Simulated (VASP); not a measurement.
# Tb4WO (P-3m1) in VASP: relaxation of cell and atoms with PBE

Aim: the relaxation of cell and atoms of Tb4WO with PBE.

All numbers are computed with VASP 6.6.1; they aren't measurements. Logs are shortened: lines on timing, memory, paths and dates and some standing lists are left out, and cuts for length are marked.

## Step 1: The cell of the first run

It takes space group P-3m1 (No. 164, trigonal). The conventional cell has a = 3.483 Å, b = 3.483 Å, c = 13.349 Å, α = 90.00°, β = 90.00°, γ = 120.00°. Within 3.2 Å of Tb (site symmetry 3m) lie 3 O at 2.43 Å. Tb (site symmetry 3m) has 3 W at 2.96 Å and 9 Tb at 3.48 to 3.73 Å within 3.9 Å. Within 3.9 Å of W (site symmetry -3m) lie 6 Tb at 2.96 Å and 6 W at 3.48 Å. Within 3.2 Å of O (site symmetry -3m) lie 6 Tb at 2.43 Å.

The cell was generated, and may not be a known phase.

## Step 2: Relaxation of cell and atoms, PBE, collinear spin

The input, INCAR:

```
SYSTEM = Tb4WO
ALGO     = Normal         ! electronic algorithm
EDIFF    = 1E-7           ! SCF threshold, eV
EDIFFG   = -0.01          ! ionic threshold
ENCUT    = 600            ! plane-wave cutoff, eV
GGA      = PE             ! functional
GGA_COMPAT= .FALSE.      
IBRION   = 2              ! ionic algorithm
ISIF     = 3              ! what is computed and relaxed
ISMEAR   = 0              ! smearing method
ISPIN    = 2              ! spin polarisation
KPAR     = 4            
LASPH    = .TRUE.         ! aspherical terms in the spheres
LCHARG   = .FALSE.        ! write CHGCAR
LMAXMIX  = 6              ! l up to which the mixer works
LORBIT   = 11             ! projections on sites
LREAL    = .FALSE.        ! projectors in reciprocal space
LWAVE    = .FALSE.        ! write WAVECAR
MAGMOM   = 0 0 0 0 0.67 0 ! initial moments
NELM     = 200            ! most SCF steps
NELMIN   = 4            
NSW      = 100            ! ionic steps
PREC     = Accurate       ! precision mode
SIGMA    = 0.1            ! smearing width, eV
```

The input, KPOINTS:

```
k-points
0
G
  12 12 4
  0 0 0
```

The input, POSCAR:

```
Tb4WO
1.0
    3.4826367624      0.0000000000      0.0000000000
   -1.7413183812      3.0160519084      0.0000000000
    0.0000000000      0.0000000000     13.3485523977
Tb W O
4 1 1
Direct
    0.3333333333      0.6666666667      0.8976919627
    0.3333333333      0.6666666667      0.3374827696
    0.6666666667      0.3333333333      0.6625172304
    0.6666666667      0.3333333333      0.1023080373
    0.0000000000      0.0000000000      0.5000000000
    0.0000000000      0.0000000000      0.0000000000
```

Potentials or basis: VASP PAW PBE potentials, release 64 (Tb_3, W_sv, O), 4f in core.

Started as:

```sh
$ cat potpaw_PBE.64/Tb_3/POTCAR potpaw_PBE.64/W_sv/POTCAR potpaw_PBE.64/O/POTCAR > POTCAR
$ mpirun -np 4 vasp_std > vasp.out
```

OUTCAR:

```text
SYSTEM = Tb4WO
   EDIFF = 1E-7
   EDIFFG = -0.01
   ENCUT = 600
   GGA = PE
   IBRION = 2
   ISIF = 3
   ISMEAR = 0
   ISPIN = 2
   LASPH = .TRUE.
   LORBIT = 11
   LREAL = .FALSE.
   NELM = 200
   NELMIN = 4
   NSW = 100
   PREC = Accurate

 ion  position               nearest neighbor table
   1  0.333  0.667  0.898-   6 2.43   6 2.43   6 2.43   4 3.39   4 3.39   4 3.39   3 3.73   3 3.73
                             3 3.73
   2  0.333  0.667  0.337-   5 2.96   5 2.96   5 2.96   4 3.73   4 3.73   4 3.73
   3  0.667  0.333  0.663-   5 2.96   5 2.96   5 2.96   1 3.73   1 3.73   1 3.73
   4  0.667  0.333  0.102-   6 2.43   6 2.43   6 2.43   1 3.39   1 3.39   1 3.39   2 3.73   2 3.73
                             2 3.73
   5  0.000  0.000  0.500-   2 2.96   3 2.96   3 2.96   2 2.96   3 2.96   2 2.96
   6  0.000  0.000  0.000-   1 2.43   4 2.43   4 2.43   1 2.43   4 2.43   1 2.43

  LATTYP: Found a hexagonal cell.
 ALAT       =     3.4826367624
 C/A-ratio  =     3.8328867776

  Lattice vectors:

 A1 = (   3.4826367624,   0.0000000000,   0.0000000000)
 A2 = (  -1.7413183812,   3.0160519084,   0.0000000000)
 A3 = (   0.0000000000,   0.0000000000,  13.3485523977)

Analysis of symmetry for initial positions (statically):
=====================================================================
 Subroutine PRICEL returns:
 Original cell was already a primitive cell.

 Routine SETGRP: Setting up the symmetry group for a
 hexagonal supercell.

 Subroutine GETGRP returns: Found 12 space group operations
 (whereof 12 operations were pure point group operations)
 out of a pool of 24 trial point group operations.

The static configuration has the point symmetry D_3d.

Analysis of symmetry for dynamics (positions and initial velocities):
=====================================================================
 Subroutine PRICEL returns:
 Original cell was already a primitive cell.

 Routine SETGRP: Setting up the symmetry group for a
 hexagonal supercell.

 Subroutine GETGRP returns: Found 12 space group operations
 (whereof 12 operations were pure point group operations)
 out of a pool of 24 trial point group operations.

The dynamic configuration has the point symmetry D_3d.

Analysis of structural, dynamic, and magnetic symmetry:
=====================================================================
 Subroutine PRICEL returns:
 Original cell was already a primitive cell.

 Routine SETGRP: Setting up the symmetry group for a
 hexagonal supercell.

 Subroutine GETGRP returns: Found 12 space group operations
 (whereof 12 operations were pure point group operations)
 out of a pool of 24 trial point group operations.

The overall configuration has the point symmetry D_3d.

 Subroutine INISYM returns: Found 12 space group operations
 (whereof 12 operations are pure point group operations),
 and found     1 'primitive' translations

----------------------------------------------------------------------------------------

                                     Primitive cell

  volume of cell :     140.2107

  direct lattice vectors                    reciprocal lattice vectors
     3.482636762  0.000000000  0.000000000     0.287138760  0.165779640  0.000000000
    -1.741318381  3.016051908  0.000000000     0.000000000  0.331559280  0.000000000
     0.000000000  0.000000000 13.348552398     0.000000000  0.000000000  0.074914490

  length of vectors
     3.482636762  3.482636762 13.348552398     0.331559280  0.331559280  0.074914490

  position of ions in fractional coordinates (direct lattice)
     0.333333333  0.666666667  0.897691963
     0.333333333  0.666666667  0.337482770
     0.666666667  0.333333333  0.662517230
     0.666666667  0.333333333  0.102308037
     0.000000000  0.000000000  0.500000000
     0.000000000  0.000000000  0.000000000

  ion indices of the primitive-cell ions
[... 30 lines left out ...]
 ===========================================

 Found     69 irreducible k-points:

 Following reciprocal coordinates:
            Coordinates               Weight
  0.000000  0.000000  0.000000      1.000000
  0.083333  0.000000  0.000000      6.000000
  0.166667  0.000000  0.000000      6.000000
  0.250000  0.000000  0.000000      6.000000
  0.333333  0.000000  0.000000      6.000000
  0.416667  0.000000  0.000000      6.000000
[... 16 lines left out ...]
  0.166667  0.000000  0.250000      6.000000
  0.000000  0.166667  0.250000      6.000000
 [... further k-points ...]
   k-points           NKPTS =     69   k-points in BZ     NKDIM =     69   number of bands    NBANDS=     33
   number of dos      NEDOS =    301   number of ions     NIONS =      6
   total plane-waves  NPLWV =  84672
   dimension x,y,z NGX =    28 NGY =   28 NGZ =  108
   dimension x,y,z NGXF=    56 NGYF=   56 NGZF=  216
   ions per type =               4   1   1
   NGX,Y,Z   is equivalent  to a cutoff of  13.37, 13.37, 13.45 a.u.
   NGXF,Y,Z  is equivalent  to a cutoff of  26.73, 26.73, 26.90 a.u.
 SYSTEM =  Tb4WO
   PREC   = accura    normal or accurate (medium, high low for compatibility)
   ISTART =      0    job   : 0-new  1-cont  2-samecut
   ICHARG =      2    charge: 1-file 2-atom 10-const
   ISPIN  =      2    spin polarized calculation?
   LNONCOLLINEAR =      F non collinear calculations
   LSORBIT =      F    spin-orbit coupling
   LASPH  =      T    aspherical Exc in radial PAW
   ENCUT  =  600.0 eV  44.10 Ry    6.64 a.u.   6.96  6.96 26.66*2*pi/ulx,y,z
   NELM   =    200;   NELMIN=  4; NELMDL= -5     # of ELM steps
   EDIFF  = 0.1E-06   stopping-criterion for ELM
   LREAL  =      F    real-space projection
   EDIFFG = -.1E-01   stopping-criterion for IOM
   NSW    =    100    number of steps for IOM
   IBRION =      2    ionic relax: 0-MD 1-quasi-New 2-CG
   NFREE  =      1    steps in history (QN), initial steepest desc. (CG)
   ISIF   =      3    stress and relaxation
   ISYM   =      2    0-nonsym 1-usesym 2-fastsym
   POTIM  = 0.5000    time-step for ionic-motion
   TEBEG  =    0.0;   TEEND  =   0.0 temperature during run
   PSTRESS=    0.0 pullay stress
   NELECT =      56.0000    total number of electrons
   NUPDOWN=      -1.0000    fix difference up-down
   EMIN   =  10.00;   EMAX   =-10.00  energy-range for DOS
   EFERMI =   0.00;   METHOD = LEGACY
   ISMEAR =     0;   SIGMA  =   0.10  broadening in eV -4-tet -1-fermi 0-gaus
   EFERMI_NEDOS =   21; number of points for ismear=-14 and -15
   IALGO  =     38    algorithm
   IMIX   =      4    mixing-type and parameters
     AMIX     =   0.40;   BMIX     =  1.00
     AMIX_MAG =   1.60;   BMIX_MAG =  1.00
  volume/ion in A,a.u.               =      23.37       157.70
  Fermi-wavevector in a.u.,A,eV,Ry     =   1.205620  2.278291 19.776335  1.453520
  Thomas-Fermi vector in A             =   2.341311
   LORBIT       =     11    0 simple, 1 ext, 2 COOP (PROOUT), +10 PAW based schemes
   GGA     = PE    functional components
   LHFCALC =     F    Hartree Fock is set to
   AEXX    =    0.0000 exact exchange contribution
   IVDW    =     0    specifies the selected vdW correction
   LEPSILON=     F    determine dielectric tensor
   LRPA    =     F    only Hartree local field effects (RPA)
 conjugate gradient relaxation of ions
 spin polarized calculation
 Gauss-broadening in eV      SIGMA  =   0.10
  energy-cutoff  :      600.00
  volume of cell :      140.21
 maximum number of plane-waves:      4708
   NGX = 13   NGY = 13   NGZ = 53

--------------------------------------- Ionic step        1  -------------------------------------------

 number of electron      56.0000000 magnetization       0.0003062

 Free energy of the ion-electron system (eV)
  ---------------------------------------------------
  ext. energy  EPLUGINS =         0.00000000
  ---------------------------------------------------
  free energy    TOTEN  =       -39.26642522 eV

  energy without entropy =      -39.21186667  energy(sigma->0) =      -39.23914594

------------------------ aborting loop because EDIFF is reached ----------------------------------------

  FORCE on cell =-STRESS in cart. coord.  units (eV):
  Direction    XX          YY          ZZ          XY          YZ          ZX
  --------------------------------------------------------------------------------------
  -------------------------------------------------------------------------------------
  Total        0.0461155      0.0461155      0.5734471      0.0000000      0.0000000     -0.0000000
  in kB        0.5269583      0.5269583      6.5527380      0.0000000      0.0000000     -0.0000000
  external PRESSURE =       2.5355515 kB  Pullay stress =       0.0000000 kB
[... 101 lines left out ...]
  FREE ENERGIE OF THE ION-ELECTRON SYSTEM (eV)
  ---------------------------------------------------
  free  energy   TOTEN  =       -39.2681408160 eV

  energy  without entropy=      -39.2127231144  energy(sigma->0) =      -39.24043197

[... ionic steps 4 to 7 ...]

--------------------------------------- Ionic step        8  -------------------------------------------

 number of electron      56.0000000 magnetization       0.0000586

------------------------ aborting loop because EDIFF is reached ----------------------------------------
[... 77 lines left out ...]
 number of electron      56.0000000 magnetization       0.0005555

 number of electron      56.0000000 magnetization      -0.0000530

 Free energy of the ion-electron system (eV)
  ---------------------------------------------------
  ext. energy  EPLUGINS =         0.00000000
  ---------------------------------------------------
  free energy    TOTEN  =       -39.27052815 eV

  energy without entropy =      -39.21236173  energy(sigma->0) =      -39.24144494

 E-fermi :   4.5932     XC(G=0): -10.6685

 val. band max:        4.5926788814   @ k =   0.3333   0.1667   0.0000
 cond. band min:       4.5966006150   @ k =   0.5000   0.0000   0.2500
 fundamental gap:      0.0039217336
 Fermi energy:         4.5932195483

 spin component 1

 k-point     1 :       0.0000    0.0000    0.0000
  band No.  band energies     occupation
      1     -68.8695      1.00000
      2     -33.0536      1.00000
      3     -33.0536      1.00000
      4     -32.9668      1.00000
      5     -19.0491      1.00000
      6     -18.0280      1.00000
[... 853 lines left out ...]
     32       5.9810      0.00000
     33       6.2402      0.00000

 [... further k-points ...]

 spin component 2

 k-point     1 :       0.0000    0.0000    0.0000
  band No.  band energies     occupation
      1     -68.8695      1.00000
      2     -33.0536      1.00000
      3     -33.0536      1.00000
      4     -32.9668      1.00000
      5     -19.0491      1.00000
      6     -18.0280      1.00000
[... 888 lines left out ...]
  FREE ENERGIE OF THE ION-ELECTRON SYSTEM (eV)
  ---------------------------------------------------
  free  energy   TOTEN  =       -39.2705281465 eV

  energy  without entropy=      -39.2123617304  energy(sigma->0) =      -39.24144494

 reached required accuracy - stopping structural energy minimisation

 total charge

# of ion       s       p       d       tot
------------------------------------------
    1        0.321   6.472   1.235   8.027
    2        0.405   6.397   1.329   8.132
    3        0.405   6.397   1.329   8.132
    4        0.321   6.472   1.235   8.027
    5        2.397   6.097   3.369  11.863
    6        1.557   3.426   0.000   4.983
--------------------------------------------------
tot          5.405  35.262   8.496  49.164

 magnetization (x)

# of ion       s       p       d       tot
------------------------------------------
    1       -0.000  -0.000  -0.000  -0.000
    2       -0.000  -0.000  -0.000  -0.000
    3       -0.000  -0.000  -0.000  -0.000
    4       -0.000  -0.000  -0.000  -0.000
    5       -0.000  -0.000  -0.000  -0.000
    6       -0.000  -0.000   0.000  -0.000
--------------------------------------------------
tot         -0.000  -0.000  -0.000  -0.000
```

Run time: 38 min. Hardware: 4 MPI ranks of Intel Xeon 6975P-C (Granite Rapids), shared host; peak memory 0.77 GiB.

Results:

```yaml
Free_energy: -39.2705 eV
Relaxed_volume: 23.36 Å³/atom
Relaxed_cell: a = 3.460 Å, b = 3.460 Å, c = 13.516 Å, α = 90.00°, β = 90.00°, γ = 120.00°
Space_group_after_relaxing_to_0.1_Å: P-3m1 (No. 164)
Energy_gained_by_relaxing: 0.7 meV/atom
Ionic_steps: 10
Pressure_after_relaxing: 0.0 GPa
Largest_force_after_relaxing: 0.007 eV/Å
Band_gap_on_the_k_mesh: zero (filled and empty bands overlap)
Net_moment: 0.00 μB per cell
Valence_electrons_inside_the_program's_atomic_spheres: Tb 8.03, 8.13 (each value once); W 11.86; O 4.98
```

Forces in eV/Å, atoms in the order of the input:
```
Tb   0.000  0.000  0.007
Tb   0.000  0.000  0.000
Tb   0.000  0.000  0.000
Tb   0.000  0.000 -0.007
W    0.000  0.000  0.000
O    0.000  0.000  0.000
```

The path:
```
step  energy change (eV)  largest force (eV/Å)  pressure (GPa)  volume (Å³)
   1              0.0000                0.0791            0.25       140.21
   2             -0.0017                0.0132           -0.23       140.96
   3             -0.0017                0.0120           -0.23       140.98
   4             -0.0031                0.0175           -0.11       140.66
   5             -0.0037                0.0376            0.01       140.30
   6             -0.0038                0.0280           -0.01       140.30
   7             -0.0040                0.0137           -0.05       140.31
   8             -0.0040                0.0197           -0.13       140.32
   9             -0.0040                0.0168           -0.10       140.31
  10             -0.0041                0.0067           -0.01       140.13
```

Final structure:
```
Tb W O
1.0
     3.46004    0.00000    0.00000
    -1.73002    2.99648    0.00000
     0.00000    0.00000   13.51615
Tb W O
4 1 1
Direct
  0.33333 0.66667 0.89708
  0.33333 0.66667 0.33645
  0.66667 0.33333 0.66355
  0.66667 0.33333 0.10292
  0.00000 0.00000 0.50000
  0.00000 0.00000 0.00000
```

Levels at points of the mesh, in eV from the Fermi level:
Spin up:
```csv
k point,band 24,band 25,band 26,band 27,band 28,band 29,band 30,band 31,band 32,band 33
"(0.00, 0.00, 0.00)",-2.29,-0.77,-0.35,-0.35,0.10,0.10,0.46,1.04,1.70,1.70
"(0.50, 0.00, 0.00)",-1.66,-1.40,-0.66,-0.11,0.09,0.22,0.43,0.61,1.68,1.91
"(0.00, 0.00, 0.50)",-1.98,-1.12,-0.34,-0.34,0.10,0.10,0.74,0.83,1.67,1.67
"(0.50, 0.00, 0.50)",-1.65,-1.31,-0.65,-0.11,-0.04,0.27,0.44,0.75,1.37,2.23
```
Spin down:
| k point | band 26 | band 27 | band 28 | band 29 | band 30 | band 31 |
| --- | --- | --- | --- | --- | --- | --- |
| (0.00, 0.00, 0.00) | -0.35 | -0.35 | 0.10 | 0.10 | 0.46 | 1.04 |
| (0.50, 0.00, 0.00) | -0.66 | -0.11 | 0.09 | 0.22 | 0.43 | 0.61 |
| (0.00, 0.00, 0.50) | -0.34 | -0.34 | 0.10 | 0.10 | 0.74 | 0.83 |
| (0.50, 0.00, 0.50) | -0.65 | -0.11 | -0.04 | 0.27 | 0.44 | 0.75 |

Caveat: the magnetic or orbital state may not be the lowest; the moments typed at the start vanished in this run; spin-orbit coupling is left out, which moves the levels of the heavy elements; the 4f electrons are frozen in the core, so they carry no moment and show no levels.
